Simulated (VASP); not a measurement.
HfSi20H10: single point with LDA

The system is HfSi20H10, a slab with vacuum.

```
CELL_PARAMETERS angstrom
7.67918 0.00000 0.00000
0.00000 7.67918 0.00000
0.00000 0.00000 18.25436
ATOMIC_POSITIONS crystal
H 0.40939 0.00000 0.05478
H 0.09061 0.00000 0.05478
H 0.90939 0.00000 0.05478
H 0.59061 0.00000 0.05478
H 0.40939 0.50000 0.05478
H 0.09061 0.50000 0.05478
H 0.90939 0.50000 0.05478
H 0.59061 0.50000 0.05478
H 0.26267 0.43234 0.46961
H 0.72975 0.41301 0.45671
Si 0.25000 0.00000 0.10219
Si 0.75000 0.00000 0.10219
Si 0.25000 0.50000 0.10219
Si 0.75000 0.50000 0.10219
Si 0.23969 0.24780 0.17400
Si 0.73831 0.24523 0.16797
Si 0.23277 0.74807 0.17514
Si 0.75430 0.76275 0.17782
Si 0.98267 0.20777 0.24279
Si 0.48714 0.31408 0.23345
Si 0.99678 0.72249 0.25804
Si 0.49965 0.79929 0.24759
Si 0.99264 0.97531 0.32001
Si 0.51289 0.06981 0.29952
Si 0.02770 0.44789 0.32220
Si 0.51353 0.50989 0.33084
Si 0.25599 0.05467 0.38101
Si 0.75080 0.04731 0.39518
Si 0.27213 0.37514 0.39032
Si 0.77615 0.35745 0.38073
Hf 0.50914 0.82586 0.38795
```

| Item | Value |
| --- | --- |
| Program | VASP 6.6.1 |
| Task | single point |
| Functional | LDA |
| Potentials or basis | VASP PAW LDA potentials, release 64 (H, Si, Hf_pv) |
| Cutoff | 400 eV |
| k mesh | 1 × 1 × 1 |
| Occupations | fermi-dirac, width 0.02 eV |
| Spin | no spin polarisation |
| Dipole correction | no |
| Further INCAR settings | LREAL = Auto; ALGO = Normal; EDIFF = 1e-06; NBANDS = 71; NELMDL = -8 |

```
Largest force : 1.694 eV/Å
```

Forces in eV/Å, atoms in the order of the input:
```
H   -0.753 -0.204  0.062
H    0.741  0.125 -0.008
H   -0.645  0.123  0.103
H    0.724 -0.294  0.058
H   -0.762 -0.037  0.183
H    0.697  0.167 -0.051
H   -0.711  0.172 -0.069
H    0.833  0.052  0.069
H   -0.120  0.010 -0.105
H    0.225  0.237  0.465
Si   0.014 -0.210  0.162
Si  -0.127 -0.231 -0.499
Si  -0.397 -0.167  0.038
Si   0.288  0.689  0.058
Si  -1.036 -0.153 -0.353
Si   0.207  1.222  0.709
Si   1.103  0.309  0.607
Si  -0.363 -1.579  0.492
Si   0.470  1.084 -0.607
Si   0.705  0.029  0.196
Si   0.039 -0.650 -0.527
Si  -0.497 -0.864 -0.978
Si   0.243  0.423  0.512
Si  -0.182  0.097  0.295
Si  -0.556 -0.114 -0.135
Si   0.628 -0.089 -0.126
Si   0.422 -0.309  0.457
Si   0.439  0.333 -0.449
Si  -0.109 -0.450 -0.226
Si  -0.710  0.203 -0.110
Hf  -0.810  0.077 -0.221
```

Levels at points of the mesh, in eV from the Fermi level:
```
           k point  band 48  band 49  band 50  band 51  band 52  band 53
(0.00, 0.00, 0.00)    -0.67    -0.56    -0.25     0.25     0.75     1.04
```

Run time: 110 s on 1 thread of Intel Xeon 8481C, on a shared host, peak memory 0.46 GiB.

Caveat: the k points lie up to 0.82 Å⁻¹ apart, too coarse for converged energies, forces and pressures; there is no dipole correction, which matters where the two faces differ; spin-orbit coupling is left out, which moves the levels of the heavy elements.
